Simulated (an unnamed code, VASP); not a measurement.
## ZnS: VASP beside the unnamed code

```
S Zn
1.0
     0.00000    2.38812    2.38812
     2.38812    0.00000    2.38812
     2.38812    2.38812    0.00000
S Zn
1 1
Cartesian
  0.0000 0.0000 0.0000
  2.3881 2.3881 2.3881
```

Alike in both runs: task single point; functional r2SCAN; k mesh 12 × 12 × 12; occupations gaussian, width 0.05 eV; no spin polarisation.

```csv
,VASP,unnamed code
version,VASP 6.6.1,unnamed code
potentials or method,"VASP PAW PBE potentials, release 64 (S, Zn)","scalar-relativistic, plane waves, PAW"
plane-wave cutoff (eV),550,500
valence electrons in the cell,18,18
```

|  | VASP | unnamed code | unnamed code less VASP |
| --- | --- | --- | --- |
| gap on the k mesh at the Fermi level (eV) | 0.08 | 0.08 | +0.002 |
| least direct gap on the mesh (eV) | 3.54 | 3.55 | +0.007 |
| pressure (GPa) | 25.2 | 25.0 | -0.20 |

VASP's potentials were made for PBE, not for r2SCAN.

Cost of the runs:

|  | VASP | unnamed code |
| --- | --- | --- |
| wall time | not given | 3.2 s |
| run on | 1 core | 1 thread |
| processor | Intel Xeon 8259CL | Intel Xeon Platinum 8488C (Sapphire Rapids) |
| launch command | `mpirun -np 1 vasp_std > vasp.out` | `dft run input.yaml --threads 1 --pin off --max-ram 2560MiB --backend cpu --events-out ev --progress --plain --runs-dir out` |

Each time is that of a single run on a host shared with other jobs, which can slow it. A run may also have computed things that aren't shown. The unnamed code was a development build. These times show the scale of the cost.
